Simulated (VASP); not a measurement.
Write the native input for VASP 6.6.1 that does the following.

- Task: relaxation of cell and atoms
- Functional: PBEsol
- Dispersion: D3(BJ)
- Potentials or basis: VASP PAW PBE potentials, release 64 (Ti_sv, Al)
- Cutoff: 600 eV
- k mesh: 10 × 10 × 10
- Occupations: fermi-dirac, width 0.05 eV
- Spin: no spin polarisation
- Dipole correction: no
- Further INCAR settings: ALGO = Fast; EDIFF = 1e-07; IBRION = 2; EDIFFG = -0.01; NSW = 60; ISIF = 3

The structure of TiAl3 lies in POSCAR:

```
TiAl3
1.0
   -1.9111067713      1.9111067713      4.2806687947
    1.9111067713     -1.9111067713      4.2806687947
    1.9111067713      1.9111067713     -4.2806687947
Ti Al
1 3
Direct
    0.0000000000      0.0000000000      0.0000000000
    0.2500000000      0.7500000000      0.5000000000
    0.7500000000      0.2500000000      0.5000000000
    0.5000000000      0.5000000000      0.0000000000
```

One way to write it, as run:

INCAR

```
SYSTEM = TiAl3
PREC = Accurate
ENCUT = 600
EDIFF = 1E-7
ISMEAR = -1
SIGMA = 0.05
LREAL = .False.
LASPH = .True.
NELM = 80
ALGO = Fast
ISIF = 3
LWAVE = .False.
LCHARG = .False.
GGA = PS
IVDW = 12
IBRION = 2
NSW = 60
EDIFFG = -0.01
```

KPOINTS

```
regular mesh
0
Gamma
  10 10 10
  0 0 0
```

Potentials or basis: VASP PAW PBE potentials, release 64 (Ti_sv, Al).

Launch:

```bash
$ cat potpaw_PBE.64/Ti_sv/POTCAR potpaw_PBE.64/Al/POTCAR > POTCAR
$ mpirun -np 1 vasp_std > vasp.out
```

Results of the run:

* Relaxed volume: 15.01 Å³/atom
* Relaxed cell: a = 4.991 Å, b = 4.991 Å, c = 4.991 Å, α = 135.59°, β = 135.59°, γ = 64.61°
* Space group after relaxing (to 0.1 Å): I4/mmm (No. 139)
* Energy gained by relaxing: 9.6 meV/atom
* Ionic steps: 6
* Pressure after relaxing: -0.1 GPa
* Band gap on the k mesh: zero (an odd number of electrons rules out a gap without spin polarisation)
* Dispersion energy per atom: -0.425 eV

Caveat: the PAW data sets were made with another functional, which shifts forces and pressure a little.

It took 40 min on 1 thread of Intel(R) Xeon(R) Platinum 8488C (Sapphire Rapids) (shared host), peak memory 0.36 GiB.
